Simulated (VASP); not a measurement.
Here is a VASP 6.6.1 calculation.

Contents of POSCAR:

```
Li
1.0
    5.5195197893      0.0000000000      0.0000000000
    0.0000000000      5.5195197893      0.0000000000
    0.0000000000      0.0000000000      5.5195197893
Li
8
Direct
    1.0000000000      0.0000000000      1.0000000000
    0.5000000000      0.5000000000      0.5000000000
    0.2500000000      1.0000000000      0.5000000000
    0.7500000000      1.0000000000      0.5000000000
    0.5000000000      0.2500000000      1.0000000000
    0.5000000000      0.7500000000      1.0000000000
    0.0000000000      0.5000000000      0.2500000000
    0.0000000000      0.5000000000      0.7500000000
```

Contents of INCAR.step1:

```
ALGO = Normal
EDIFF = 1E-4
ENCUT = 520
GGA = PE
ISMEAR = -1
LASPH = T
LCHARG = F
LREAL = F
LWAVE = T
NBANDS = 22
NELM = 100
PREC = Accurate
SIGMA = 0.1
```

INCAR.step2

```
ALGO = Normal
EDIFF = 1E-7
ENCUT = 520
ISIF = 2
ISMEAR = -1
ISTART = 1
LASPH = T
LCHARG = F
LMIXTAU = T
LREAL = F
LWAVE = F
METAGGA = R2SCAN
NBANDS = 22
NELM = 100
PREC = Accurate
SIGMA = 0.1
```

Contents of KPOINTS:

```
k-points
0
Gamma
  5 5 5
```

Potentials or basis: VASP PAW PBE potentials, release 64 (Li_sv).

Command:

```console
$ cat potpaw_PBE.64/Li_sv/POTCAR > POTCAR
$ cp INCAR.step1 INCAR
$ mpirun -np 1 vasp_std > vasp.out
$ cp INCAR.step2 INCAR
$ mpirun -np 1 vasp_std > vasp.out
```

(1) What does it give for the band gap on the k mesh?

Results:

(1) zero (bands 12 and 13 overlap by 0.55 eV).

Cost: the r2SCAN single point behind this (8 atoms in its input) took 6 min (wall time) on one MPI rank of Intel Xeon Platinum 8375C (Ice Lake). The host was shared, so the time is rough.
